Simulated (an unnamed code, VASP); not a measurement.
Two plane-wave programs on SiC

The input INCAR:

```
ALGO     = Normal         # electronic algorithm
EDIFF    = 1E-6           # SCF threshold, eV
EDIFFG   = -0.05          # ionic threshold
ENCUT    = 600            # plane-wave cutoff, eV
GGA      = PS             # functional
IBRION   = 2              # ionic algorithm
ISIF     = 3              # what is computed and relaxed
ISMEAR   = 0              # smearing method
LASPH    = True           # aspherical terms in the spheres
LCHARG   = False          # write CHGCAR
LREAL    = False          # projectors in reciprocal space
LWAVE    = False          # write WAVECAR
NELM     = 60             # most SCF steps
NSW      = 80             # ionic steps
PREC     = Accurate       # precision mode
SIGMA    = 0.1            # smearing width, eV
```

File KPOINTS:

```
k-points
0
Gamma
  10 10 10
```

The input POSCAR:

```
SiC
1.0
    0.0000000000      1.8470323765      1.8470323765
    1.8470323765      0.0000000000      1.8470323765
    1.8470323765      1.8470323765      0.0000000000
Si C
1 1
Direct
    0.0000000000      0.0000000000      0.0000000000
    0.5000000000      0.5000000000      0.5000000000
```

Input for the unnamed code:

```yaml
crystal:
  lattice:
    - [0.0, 1.8470323765, 1.8470323765]
    - [1.8470323765, 0.0, 1.8470323765]
    - [1.8470323765, 1.8470323765, 0.0]
  atoms:
    - { symbol: Si, position: [0.0, 0.0, 0.0] }
    - { symbol: C, position: [0.5, 0.5, 0.5] }
basis:
  ecutwfc: 420
kpoints:
  mp_grid: { grid: [10, 10, 10] }
hamiltonian:
  xc: pbesol
scf:
  occupations: { method: gaussian, width: 0.1 }
output:
  forces: true
  stress: true
  eigenvalues: true
relax:
  adjacent_minimum: "off"
  f_tol: 0.05
  max_steps: 60
  cell: { stress_tol: 0.5 }
```

Alike in both runs: task relaxation of cell and atoms; functional PBEsol; k mesh 10 × 10 × 10; occupations gaussian, width 0.1 eV; no spin polarisation.

|  | VASP | unnamed code |
| --- | --- | --- |
| version | VASP 6.6.1 | unnamed code |
| potentials or method | VASP PAW PBE potentials, release 64 (Si, C), cutoff 600 eV | scalar-relativistic, plane waves, PAW |
| valence electrons in the cell | 8 | 8 |

The unnamed code gave:

```
gap on the k mesh at the Fermi level, each at its own relaxed structure (eV) : none
relaxed volume (Å³/atom)                                                     : 8.20
relaxed cell length with the largest relative difference (Å)                 : 2.852
```

**Question.** Which values does VASP return?

**Answer.** gap on the k mesh at the Fermi level, each at its own relaxed structure (eV): none; relaxed volume (Å³/atom): 8.23; relaxed cell length with the largest relative difference (Å): 2.855.

VASP's potentials were made for PBE, not for PBEsol. A gap of «none» marks a metal or a gap that the smearing closes.

Noted on VASP's run: the volume moved by over 15 %.

How long it took:

|  | unnamed code | VASP |
| --- | --- | --- |
| wall time | 2.8 s | not given |
| run on | 1 thread | 1 core |
| processor | Intel Xeon 6975P-C (Granite Rapids) | Intel Xeon 6975P-C (Granite Rapids) |
| launch command | `dft run input.yaml --threads 1 --pin off --max-ram 2560MiB --backend cpu --events-out ev --progress --plain --runs-dir out` | `mpirun -np 1 vasp_std > vasp.out` |

Each run was timed once on a host shared with other jobs, which can slow it. The unnamed code's time covers its whole relaxation, of 8 steps. The unnamed code was a development build.
